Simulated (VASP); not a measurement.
# SiO2 in VASP: further runs

SiO2 is run at these levels: LDA; tasks: single point.

Program: VASP 6.6.1. These are calculated values, not measurements. Logs are shortened: lines on timing, memory, paths and dates and some standing lists are left out, and cuts for length are marked.

## (1) The cell of the first run

Symmetry: Fddd, No. 70, orthorhombic system. The conventional cell has a = 4.491 Å, b = 8.975 Å, c = 14.429 Å, α = 90.00°, β = 90.00°, γ = 90.00°. Si (site symmetry 2) has 4 O at 1.56 to 1.59 Å within 2.1 Å. Within 2.1 Å of O (site symmetry -1) lie 2 Si at 1.56 Å. Within 2.1 Å of O (site symmetry 2) lie 2 Si at 1.59 Å.

## (2) Single point, LDA

Contents of INCAR:

```
SYSTEM = SiO2
ALGO     = Normal         ! electronic algorithm
EDIFF    = 1E-6           ! SCF threshold, eV
ENCUT    = 520            ! plane-wave cutoff, eV
ISIF     = 2              ! what is computed and relaxed
ISMEAR   = 0              ! smearing method
LASPH    = .TRUE.         ! aspherical terms in the spheres
LCHARG   = .FALSE.        ! write CHGCAR
LREAL    = .FALSE.        ! projectors in reciprocal space
LWAVE    = .FALSE.        ! write WAVECAR
NBANDS   = 44             ! bands
NELM     = 80             ! most SCF steps
PREC     = Accurate       ! precision mode
SIGMA    = 0.02           ! smearing width, eV
```

Contents of KPOINTS:

```
k-points
0
G
  6 6 6
  0 0 0
```

Contents of POSCAR:

```
SiO2
1.0
    0.0000000000      4.4874559914      7.2143969520
    2.2455515876      0.0000000000      7.2143969520
    2.2455515876      4.4874559914      0.0000000000
Si O
4 8
Direct
    0.5611515299      0.5611515299      0.9388484701
    0.3111515299      0.3111515299      0.6888484701
    0.6888484701      0.6888484701      0.3111515299
    0.9388484701      0.9388484701      0.5611515299
    0.6250000000      0.1250000000      0.6250000000
    0.6250000000      0.6250000000      0.1250000000
    0.6250000000      0.6250000000      0.6250000000
    0.1250000000      0.6250000000      0.6250000000
    0.1715608210      0.8284391790      0.1715608210
    0.8284391790      0.1715608210      0.8284391790
    0.4215608210      0.0784391790      0.4215608210
    0.0784391790      0.4215608210      0.0784391790
```

Potentials or basis: VASP PAW LDA potentials, release 64 (Si, O).

Started as:

```console
> cat potpaw_LDA.64/Si/POTCAR potpaw_LDA.64/O/POTCAR > POTCAR
> mpirun -np 1 vasp_std > vasp.out
```

OUTCAR:

```text
SYSTEM = SiO2
   EDIFF = 1E-6
   ENCUT = 520
   ISIF = 2
   ISMEAR = 0
   LASPH = .TRUE.
   LREAL = .FALSE.
   NELM = 80
   PREC = Accurate

 ion  position               nearest neighbor table
   1  0.561  0.561  0.939-   7 1.56   6 1.56   9 1.59  10 1.59   4 2.86   4 2.86   3 3.11   3 3.11

   2  0.311  0.311  0.689-   5 1.56   8 1.56  11 1.59  12 1.59   3 2.86   3 2.86   4 3.11   4 3.11

   3  0.689  0.689  0.311-   7 1.56   6 1.56  11 1.59  12 1.59   2 2.86   2 2.86   1 3.11   1 3.11

   4  0.939  0.939  0.561-   5 1.56   8 1.56   9 1.59  10 1.59   1 2.86   1 2.86   2 3.11   2 3.11

   5  0.625  0.125  0.625-   2 1.56   4 1.56
   6  0.625  0.625  0.125-   1 1.56   3 1.56
   7  0.625  0.625  0.625-   1 1.56   3 1.56
   8  0.125  0.625  0.625-   2 1.56   4 1.56
   9  0.172  0.828  0.172-   1 1.59   4 1.59
  10  0.828  0.172  0.828-   1 1.59   4 1.59
  11  0.422  0.078  0.422-   2 1.59   3 1.59
  12  0.078  0.422  0.078-   2 1.59   3 1.59

  LATTYP: Found a face centered orthorhombic cell.
 ALAT       =     4.4911031752
 B/A-ratio  =     1.9983758183
 C/A-ratio  =     3.2127504849

  Lattice vectors:

 A1 = (   0.0000000000,   4.4874559914,   7.2143969520)
 A2 = (   2.2455515876,   0.0000000000,   7.2143969520)
 A3 = (   2.2455515876,   4.4874559914,   0.0000000000)

Analysis of symmetry for initial positions (statically):
=====================================================================
 Subroutine PRICEL returns:
 Original cell was already a primitive cell.

 Routine SETGRP: Setting up the symmetry group for a
 face centered orthorhombic supercell.

 Subroutine GETGRP returns: Found  8 space group operations
 (whereof  4 operations were pure point group operations)
 out of a pool of  8 trial point group operations.

The static configuration has the point symmetry D_2 .
 The point group associated with its full space group is D_2h.

Analysis of symmetry for dynamics (positions and initial velocities):
=====================================================================
 Subroutine PRICEL returns:
 Original cell was already a primitive cell.

 Routine SETGRP: Setting up the symmetry group for a
 face centered orthorhombic supercell.

 Subroutine GETGRP returns: Found  8 space group operations
 (whereof  4 operations were pure point group operations)
 out of a pool of  8 trial point group operations.

The dynamic configuration has the point symmetry D_2 .
 The point group associated with its full space group is D_2h.

 Subroutine INISYM returns: Found  8 space group operations
 (whereof  4 operations are pure point group operations),
 and found     1 'primitive' translations

----------------------------------------------------------------------------------------

                                     Primitive cell

  volume of cell :     145.3963

  direct lattice vectors                    reciprocal lattice vectors
     0.000000000  4.487455991  7.214396952    -0.222662442  0.111421706  0.069305862
     2.245551588  0.000000000  7.214396952     0.222662442 -0.111421706  0.069305862
     2.245551588  4.487455991  0.000000000     0.222662442  0.111421706 -0.069305862

  length of vectors
     8.496162937  7.555794155  5.017944122     0.258450502  0.258450502  0.258450502

  position of ions in fractional coordinates (direct lattice)
     0.561151530  0.561151530  0.938848470
     0.311151530  0.311151530  0.688848470
     0.688848470  0.688848470  0.311151530
     0.938848470  0.938848470  0.561151530
     0.625000000  0.125000000  0.625000000
     0.625000000  0.625000000  0.125000000
     0.625000000  0.625000000  0.625000000
     0.125000000  0.625000000  0.625000000
     0.171560821  0.828439179  0.171560821
     0.828439179  0.171560821  0.828439179
     0.421560821  0.078439179  0.421560821
     0.078439179  0.421560821  0.078439179

  ion indices of the primitive-cell ions
   primitive index   ion index
                 1           1
                 2           2
                 3           3
                 4           4
                 5           5
                 6           6
                 7           7
                 8           8
                 9           9
                10          10
                11          11
                12          12

----------------------------------------------------------------------------------------

 KPOINTS: k-points

Automatic generation of k-mesh.
 Grid dimensions read from file:
 generate k-points for:    6    6    6

 Generating k-lattice:

  Cartesian coordinates                     Fractional coordinates (reciprocal lattice)
    -0.037110407  0.018570284  0.011550977     0.166666667  0.000000000  0.000000000
     0.037110407 -0.018570284  0.011550977    -0.000000000  0.166666667 -0.000000000
     0.037110407  0.018570284 -0.011550977     0.000000000  0.000000000  0.166666667

  Length of vectors
     0.043075084  0.043075084  0.043075084

  Shift w.r.t. Gamma in fractional coordinates (k-lattice)
     0.000000000  0.000000000  0.000000000

 Subroutine IBZKPT returns following result:
 ===========================================

 Found     46 irreducible k-points:

 Following reciprocal coordinates:
            Coordinates               Weight
  0.000000  0.000000  0.000000      1.000000
  0.166667  0.000000  0.000000      8.000000
  0.333333 -0.000000  0.000000      8.000000
  0.500000  0.000000  0.000000      4.000000
  0.166667  0.166667  0.000000      2.000000
  0.333333  0.166667  0.000000      8.000000
[... 16 lines left out ...]
 -0.166667  0.166667  0.166667      8.000000
  0.500000  0.333333  0.166667      4.000000
 [... further k-points ...]
   k-points           NKPTS =     46   k-points in BZ     NKDIM =     46   number of bands    NBANDS=     44
   number of dos      NEDOS =    301   number of ions     NIONS =     12
   total plane-waves  NPLWV = 143360
   dimension x,y,z NGX =    64 NGY =   56 NGZ =   40
   dimension x,y,z NGXF=   128 NGYF=  112 NGZF=   80
   ions per type =               4   8
   NGX,Y,Z   is equivalent  to a cutoff of  12.52, 12.32, 13.25 a.u.
   NGXF,Y,Z  is equivalent  to a cutoff of  25.05, 24.64, 26.50 a.u.
 SYSTEM =  SiO2
   PREC   = accura    normal or accurate (medium, high low for compatibility)
   ISTART =      0    job   : 0-new  1-cont  2-samecut
   ICHARG =      2    charge: 1-file 2-atom 10-const
   ISPIN  =      1    spin polarized calculation?
   LNONCOLLINEAR =      F non collinear calculations
   LSORBIT =      F    spin-orbit coupling
   LASPH  =      T    aspherical Exc in radial PAW
   ENCUT  =  520.0 eV  38.22 Ry    6.18 a.u.  15.80 14.05  9.33*2*pi/ulx,y,z
   NELM   =     80;   NELMIN=  2; NELMDL= -5     # of ELM steps
   EDIFF  = 0.1E-05   stopping-criterion for ELM
   LREAL  =      F    real-space projection
   EDIFFG = 0.1E-04   stopping-criterion for IOM
   NSW    =      0    number of steps for IOM
   IBRION =     -1    ionic relax: 0-MD 1-quasi-New 2-CG
   NFREE  =      0    steps in history (QN), initial steepest desc. (CG)
   ISIF   =      2    stress and relaxation
   ISYM   =      2    0-nonsym 1-usesym 2-fastsym
   POTIM  = 0.5000    time-step for ionic-motion
   TEBEG  =    0.0;   TEEND  =   0.0 temperature during run
   PSTRESS=    0.0 pullay stress
   NELECT =      64.0000    total number of electrons
   NUPDOWN=      -1.0000    fix difference up-down
   EMIN   =  10.00;   EMAX   =-10.00  energy-range for DOS
   EFERMI =   0.00;   METHOD = LEGACY
   ISMEAR =     0;   SIGMA  =   0.02  broadening in eV -4-tet -1-fermi 0-gaus
   EFERMI_NEDOS =   21; number of points for ismear=-14 and -15
   IALGO  =     38    algorithm
   IMIX   =      4    mixing-type and parameters
     AMIX     =   0.40;   BMIX     =  1.00
     AMIX_MAG =   1.60;   BMIX_MAG =  1.00
  volume/ion in A,a.u.               =      12.12        81.77
  Fermi-wavevector in a.u.,A,eV,Ry     =   1.245328  2.353329 21.100482  1.550842
  Thomas-Fermi vector in A             =   2.379555
   LORBIT       =      0    0 simple, 1 ext, 2 COOP (PROOUT), +10 PAW based schemes
   GGA     = CA    functional components
   LHFCALC =     F    Hartree Fock is set to
   AEXX    =    0.0000 exact exchange contribution
   IVDW    =     0    specifies the selected vdW correction
   LEPSILON=     F    determine dielectric tensor
   LRPA    =     F    only Hartree local field effects (RPA)
 non-spin polarized calculation
 Gauss-broadening in eV      SIGMA  =   0.02
  energy-cutoff  :      520.00
  volume of cell :      145.40
 maximum number of plane-waves:      3946
   NGX = 31   NGY = 29   NGZ = 19

 number of electron      64.0000003 magnetization

 Free energy of the ion-electron system (eV)
  ---------------------------------------------------
  ext. energy  EPLUGINS =         0.00000000
  ---------------------------------------------------
  free energy    TOTEN  =      -102.88254581 eV

  energy without entropy =     -102.88254581  energy(sigma->0) =     -102.88254581

 E-fermi :   1.2797     XC(G=0):  -9.8947

 val. band max:        1.1969546943   @ k =   0.0000   0.0000   0.0000
 cond. band min:       6.9535353181   @ k =   0.0000   0.0000   0.0000
 fundamental gap:      5.7565806238
 Fermi energy:         1.2797424624

 k-point     1 :       0.0000    0.0000    0.0000
  band No.  band energies     occupation
      1     -18.4862      2.00000
      2     -17.4289      2.00000
      3     -17.4098      2.00000
      4     -16.1324      2.00000
      5     -16.0548      2.00000
      6     -16.0035      2.00000
[... 36 lines left out ...]
     43      13.6387      0.00000
     44      14.1379      0.00000
[... 1040 lines left out ...]
      4     -16.3245      2.00000
      5     -16.1289      2.00000
      6     -16.0790      2.00000
[... 36 lines left out ...]
     43      14.0107      0.00000
     44      14.0771      0.00000

 [... further k-points ...]

------------------------ aborting loop because EDIFF is reached ----------------------------------------

  FORCE on cell =-STRESS in cart. coord.  units (eV):
  Direction    XX          YY          ZZ          XY          YZ          ZX
  --------------------------------------------------------------------------------------
  -------------------------------------------------------------------------------------
  Total       14.4375876     14.1829030     14.4183242      0.0000000      0.0000000      0.0000000
  in kB      159.0933198    156.2868533    158.8810493      0.0000000      0.0000000      0.0000000
  external PRESSURE =     158.0870741 kB  Pullay stress =       0.0000000 kB

 VOLUME and BASIS-vectors are now :
 -----------------------------------------------------------------------------
  energy-cutoff  :      520.00
  volume of cell :      145.40
      direct lattice vectors                 reciprocal lattice vectors
     0.000000000  4.487455991  7.214396952    -0.222662442  0.111421706  0.069305862
     2.245551588  0.000000000  7.214396952     0.222662442 -0.111421706  0.069305862
     2.245551588  4.487455991  0.000000000     0.222662442  0.111421706 -0.069305862

 POSITION                                       TOTAL-FORCE (eV/Angst)
 -----------------------------------------------------------------------------------
      3.36833      6.73118      8.09674         0.000000      0.000000      0.050405
      2.24555      4.48746      4.48954        -0.000000      0.000000      0.050405
      2.24555      4.48746      9.93925        -0.000000      0.000000     -0.050405
      3.36833      6.73118     13.54645         0.000000      0.000000     -0.050405
      1.68416      5.60932      5.41080        -0.000000      0.000000     -0.000000
      1.68416      3.36559      9.01800         0.000000      0.000000     -0.000000
      2.80694      5.60932      9.01800        -0.000000      0.000000     -0.000000
      2.80694      3.36559      5.41080         0.000000      0.000000     -0.000000
      2.24555      1.53974      7.21440         0.000000     -0.050799     -0.000000
      2.24555      7.43517      7.21440         0.000000      0.050799     -0.000000
      1.12278      3.78347      3.60720         0.000000     -0.050799     -0.000000
      1.12278      0.70398      3.60720         0.000000      0.050799     -0.000000
 -----------------------------------------------------------------------------------
    total drift:                               -0.000000      0.000000      0.000000

  FREE ENERGIE OF THE ION-ELECTRON SYSTEM (eV)
  ---------------------------------------------------
  free  energy   TOTEN  =      -102.8825458125 eV

  energy  without entropy=     -102.8825458125  energy(sigma->0) =     -102.88254581
```

It took 13 min on 1 thread of Oxide Virtual Turin-like, shared host; peak memory 0.37 GiB.

Results:

```yaml
Free_energy: -102.8825 eV
Pressure: 15.8 GPa
Largest_force: 0.051 eV/Å
Band_gap_on_the_k_mesh: 5.76 eV
```

Forces in eV/Å, atoms in the order of the input:
```
Si   0.000  0.000  0.050
Si   0.000  0.000  0.050
Si   0.000  0.000 -0.050
Si   0.000  0.000 -0.050
O    0.000  0.000  0.000
O    0.000  0.000  0.000
O    0.000  0.000  0.000
O    0.000  0.000  0.000
O    0.000 -0.051  0.000
O    0.000  0.051  0.000
O    0.000 -0.051  0.000
O    0.000  0.051  0.000
```

Stress tensor (GPa, compression positive):
```
15.91  0.00  0.00
 0.00 15.63  0.00
 0.00  0.00 15.89
```

Levels at points of the mesh, in eV from the valence-band top:
```tsv
k point	band 29	band 30	band 31	band 32	band 33	band 34	band 35	band 36
(0.00, 0.00, 0.00)	-0.62	-0.48	-0.15	0.00	5.76	8.13	8.56	8.58
(0.50, 0.00, 0.00)	-0.76	-0.67	-0.41	-0.26	8.28	8.91	9.57	9.88
(0.50, 0.50, 0.00)	-0.86	-0.86	-0.13	-0.13	6.96	6.96	8.79	8.79
(0.50, 0.00, 0.50)	-1.20	-1.20	-0.48	-0.48	7.78	7.78	9.34	9.34
(0.00, 0.50, 0.50)	-1.13	-1.13	-0.32	-0.32	8.32	8.32	8.82	8.82
```

Caveat: the cell stands under pressure. A k mesh can miss the band edges.

## (3) Single point, LDA (shear of c along a, cell held: -1.5 %, then relaxed in part)

Contents of INCAR:

```
SYSTEM = SiO2
ALGO = Normal
EDIFF = 1E-7
ENCUT = 520
GGA = CA
ISIF = 2
ISMEAR = 0
LASPH = .TRUE.
LCHARG = .FALSE.
LREAL = .FALSE.
LWAVE = .FALSE.
NBANDS = 44
NELM = 60
PREC = Accurate
SIGMA = 0.02
```

KPOINTS is that of step 2.

Contents of POSCAR:

```
SiO2
1.0
    0.0000000000      4.6987277972      7.3418642003
    2.3472040734      0.0000000000      7.3418642003
    2.3472040734      4.6660801611     -0.0510126402
Si O
4 8
Direct
    0.5620680221      0.5633854201      0.9366504073
    0.3117822526      0.3146689233      0.6893034978
    0.6879319779      0.6866145799      0.3133495927
    0.9382177474      0.9353310767      0.5606965022
    0.6250000000      0.1250000000      0.6250000000
    0.6250000000      0.6250000000      0.1250000000
    0.6250000000      0.6250000000      0.6250000000
    0.1250000000      0.6250000000      0.6250000000
    0.1872375767      0.8115203895      0.1838048777
    0.8153826834      0.1850137764      0.8133494776
    0.4346173166      0.0649862236      0.4366505224
    0.0627624233      0.4384796105      0.0661951223
```

Potentials or basis: VASP PAW LDA potentials, release 64 (Si, O).

Started as:

```console
> cat potpaw_LDA.64/Si/POTCAR potpaw_LDA.64/O/POTCAR > POTCAR
> mpirun -np 1 vasp_std > vasp.out
```

Wall time 39 min (1 thread of Oxide Virtual Turin-like, shared host); peak memory 0.65 GiB.

Results (log left out):

| Item | Value |
| --- | --- |
| Free energy | -103.6841 eV |
| Pressure | 0.5 GPa |
| Largest force | 0.039 eV/Å |
| Band gap on the k mesh | 5.59 eV |

Forces on the atoms (eV/Å):
```
Si   0.010  0.003  0.035
Si  -0.003 -0.002  0.035
Si  -0.010 -0.003 -0.035
Si   0.003  0.002 -0.035
O    0.000  0.000  0.000
O    0.000  0.000  0.000
O    0.000  0.000  0.000
O    0.000  0.000  0.000
O   -0.008 -0.038 -0.003
O   -0.002  0.031  0.007
O    0.002 -0.031 -0.007
O    0.008  0.038  0.003
```

Stress tensor (GPa, compression positive):
```
0.57 0.36 1.10
0.36 0.71 0.08
1.10 0.08 0.35
```

Levels at points of the mesh, in eV from the valence-band top:
```csv
k point,band 28,band 29,band 30,band 31,band 32,band 33,band 34,band 35,band 36,band 37
"(0.00, 0.00, 0.00)",-0.80,-0.60,-0.44,-0.01,0.00,5.59,8.04,8.17,8.55,8.56
"(0.50, 0.00, 0.00)",-0.95,-0.64,-0.55,-0.30,-0.24,8.06,8.57,8.84,9.35,9.51
"(0.00, 0.50, 0.00)",-0.92,-0.61,-0.58,-0.31,-0.24,8.03,8.59,8.99,9.24,9.55
"(0.50, 0.50, 0.00)",-0.80,-0.64,-0.62,-0.16,-0.14,6.72,6.75,8.54,8.58,9.05
"(0.00, 0.00, 0.50)",-0.97,-0.63,-0.56,-0.31,-0.26,8.03,8.58,8.78,9.36,9.53
"(0.50, 0.00, 0.50)",-1.37,-0.91,-0.89,-0.27,-0.27,7.71,7.83,9.24,9.36,9.91
"(0.00, 0.50, 0.50)",-1.24,-0.92,-0.91,-0.12,-0.12,8.09,8.09,8.83,8.85,9.62
"(0.50, 0.50, 0.50)",-0.93,-0.63,-0.59,-0.32,-0.25,8.02,8.60,8.95,9.26,9.53
```

Caveat: the cell differs from its parent crystal (shear of c along a, cell held: -1.5 %, then relaxed in part). A k mesh can miss the band edges.
